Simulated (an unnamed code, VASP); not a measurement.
# Two plane-wave programs on Sn

```
Sn
1.0
    -2.89942    2.90080    1.55817
     2.90080   -2.89942    1.55817
     2.89858    2.89858   -1.55564
Sn
2
Direct
  0.00002 0.99998 0.00000
  0.74998 0.25002 0.50000
```

Alike in both runs: task single point; functional LDA; k mesh 17 × 17 × 11; occupations fermi-dirac, width 0.1 eV; no spin polarisation.

```csv
,VASP,unnamed code
version,VASP 6.6.1,unnamed code
potentials or method,"VASP PAW LDA potentials, release 64 (Sn_d)","plane waves (420 eV) with PAW, scalar-relativistic"
plane-wave cutoff (eV),520,420
valence electrons in the cell,28,28
```

The unnamed code gave:

| Item | Value |
| --- | --- |
| pressure (GPa) | 0.0 |
| traceless stress, the component that is largest in VASP (GPa) | 0.42 |

Question: Estimate VASP's values.

Answer: Pressure (GPa): 0.0; traceless stress, the component that is largest in VASP (GPa): 0.45.

The unnamed code warns that its potentials were made for another functional, while VASP's fit it. LDA's correlation is that of Perdew and Zunger in VASP and of Perdew and Wang (1992) in the unnamed code.

Run times:

|  | VASP | unnamed code |
| --- | --- | --- |
| wall time | not given | 13 s |
| run on | 1 core | 2 threads |
| processor | Intel Xeon 8259CL | Intel Xeon 6975P-C (Granite Rapids) |
| launch command | `mpirun -np 1 vasp_std > vasp.out` | `dft run input.yaml --threads 2 --pin off --max-ram 5120MiB --backend cpu --events-out ev --progress --plain --runs-dir out` |

Each run was timed once on a host shared with other jobs, which can slow it. A time includes anything else that the run computed. The unnamed code was a development build.
